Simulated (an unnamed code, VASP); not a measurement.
## Two plane-wave programs on Zn4Se3S

```
Zn Se S
1.0
     3.99922    0.00000    0.00000
    -1.99961    3.46343    0.00000
     0.00000    0.00000   13.10579
Zn Se S
4 3 1
Direct
  0.00000 0.00000 0.00806
  0.00000 0.00000 0.49785
  0.33333 0.66667 0.24228
  0.66667 0.33333 0.75262
  0.00000 0.00000 0.68684
  0.33333 0.66667 0.43233
  0.66667 0.33333 0.94206
  0.00000 0.00000 0.18797
```

Alike in both runs: task single point; functional PBEsol; k mesh 12 × 12 × 2; occupations gaussian, width 0.02 eV; no spin polarisation.

|  | VASP | unnamed code |
| --- | --- | --- |
| version | VASP 6.6.1 | unnamed code |
| potentials or method | VASP PAW PBE potentials, release 64 (Zn, Se, S) | scalar-relativistic, plane waves, PAW |
| plane-wave cutoff (eV) | 500 | 420 |
| valence electrons in the cell | 72 | 102 |

```csv
,VASP,unnamed code,unnamed code less VASP
gap on the k mesh at the Fermi level (eV),1.12,1.12,0.000
pressure (GPa),-2.9,-3.1,-0.20
rms of the force components (eV/Å),0.007,0.008,+0.0010
```

VASP's potentials were made for PBE, not for PBEsol. Atom by atom the forces differ by 0.001 eV/Å (rms over components). The functional is the same, so the differences come from potentials, cutoffs and numerics. VASP's potentials hold 72 valence electrons a cell and the unnamed code's 102, so a difference there can come from the potentials and not from the codes.

Cost of the runs:

|  | VASP | unnamed code |
| --- | --- | --- |
| wall time | not given | 65 s |
| run on | 1 core | 1 thread |
| processor | virtual AMD Turin | AMD EPYC (Zen 3) |
| launch command | `mpirun -np 1 vasp_std > vasp.out` | `dft run input.yaml --threads 1 --pin off --max-ram 2560MiB --backend cpu --events-out ev --progress --plain --runs-dir out` |

Each time is that of a single run on a host shared with other jobs, which can slow it. A time includes anything else that the run computed. The unnamed code was a development build. These times show the scale of the cost.
